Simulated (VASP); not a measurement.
Input of a VASP 6.6.1 run:

INCAR

```
SYSTEM = SiO2
PREC = Accurate
ENCUT = 520
EDIFF = 1E-7
ISMEAR = 0
SIGMA = 0.02
LREAL = .FALSE.
LASPH = .TRUE.
NELM = 60
ALGO = Normal
ISIF = 2
LWAVE = .FALSE.
LCHARG = .FALSE.
GGA = PE
NBANDS = 44
```

KPOINTS

```
regular mesh
0
G
  6 6 4
  0 0 0
```

File POSCAR:

```
SiO2
1.0
    5.2227361939      0.0000000000      0.0000000000
   -2.6113680969      4.5230222212      0.0000000000
    0.0000000000      0.0000000000      8.5247292387
Si O
4 8
Direct
    0.3333333333      0.6666666667      0.0624424152
    0.6666666667      0.3333333333      0.5624424152
    0.3333333333      0.6666666667      0.4375575848
    0.6666666667      0.3333333333      0.9375575848
    0.3333333333      0.6666666667      0.2500000000
    0.6666666667      0.3333333333      0.7500000000
    0.5000000000      0.0000000000      0.0000000000
    0.5000000000      0.5000000000      0.5000000000
    0.0000000000      0.5000000000      0.0000000000
    0.5000000000      0.0000000000      0.5000000000
    0.5000000000      0.5000000000      0.0000000000
    0.0000000000      0.5000000000      0.5000000000
```

Potentials or basis: VASP PAW PBE potentials, release 64 (Si, O).

The run is started by

```sh
$ cat potpaw_PBE.64/Si/POTCAR potpaw_PBE.64/O/POTCAR > POTCAR
$ mpirun -np 1 vasp_std > vasp.out
```

Problem. Estimate the pressure.

Solution. 4.7 GPa.

Problem. Predict the band gap on the k mesh.

Solution. 5.48 eV.

Caveat: the cell stands under pressure. A k mesh can miss the band edges.

The PBE single point behind this (12 atoms in its input) took 1.9 min on one MPI rank of Intel Xeon Platinum 8488C (Sapphire Rapids). The host was shared with other jobs.
